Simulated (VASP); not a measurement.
Crystal: EuO (base).

```
Eu O
1.0
     0.00000    2.57195    2.57195
     2.57195    0.00000    2.57195
     2.57195    2.57195    0.00000
Eu O
1 1
Direct
  0.00000 0.00000 0.00000
  0.50000 0.50000 0.50000
```

```yaml
Program: VASP 6.6.1
Task: relaxation of cell and atoms
Functional: PBE
Potentials_or_basis: VASP PAW PBE potentials, release 64 (Eu, O)
Cutoff: 600 eV
k_mesh: 14 × 14 × 14
Occupations: gaussian, width 0.1 eV
Spin: collinear spin, ferromagnetic start
Starting_moments: "[7.28, 0.0] μB"
```

At the start: pressure -4.4 GPa; volume 17.01 Å³/atom.

Problem. Where does the relaxation end?

Solution. Over 3 steps the energy falls by 12.7 meV/atom and the volume is 16.14 Å³/atom (-5.1 %); space group Fm-3m (No. 225, to 0.05 Å); moment 6.94 μB per cell.

Step by step:
```tsv
step	energy change (eV)	largest force (eV/Å)	pressure (GPa)	volume (Å³)
1	0.0000	0.0000	-4.43	34.03
2	-0.0228	0.0000	1.68	31.76
3	-0.0255	0.0000	0.02	32.29
```

Final structure:
```xyz
2
Lattice="0.0000 2.5273 2.5273 2.5273 0.0000 2.5273 2.5273 2.5273 0.0000" Properties=species:S:1:pos:R:3 pbc="T T T"
Eu    0.0000    0.0000    0.0000
O     2.5273    2.5273    2.5273
```

Caveat: a cell with one magnetic atom can't hold antiferromagnetic order, which such compounds often take; without U or exact exchange the f levels are misplaced, which can close gaps and shift moments and volumes.

Cost: the PBE cell relaxation behind this (2 atoms in its input) took 16 min of wall time on one MPI rank of Intel Xeon Platinum 8259CL (Skylake/Cascade Lake). Command: `mpirun -np 1 vasp_std > vasp.out`. The host was shared with other jobs, which can slow a run.
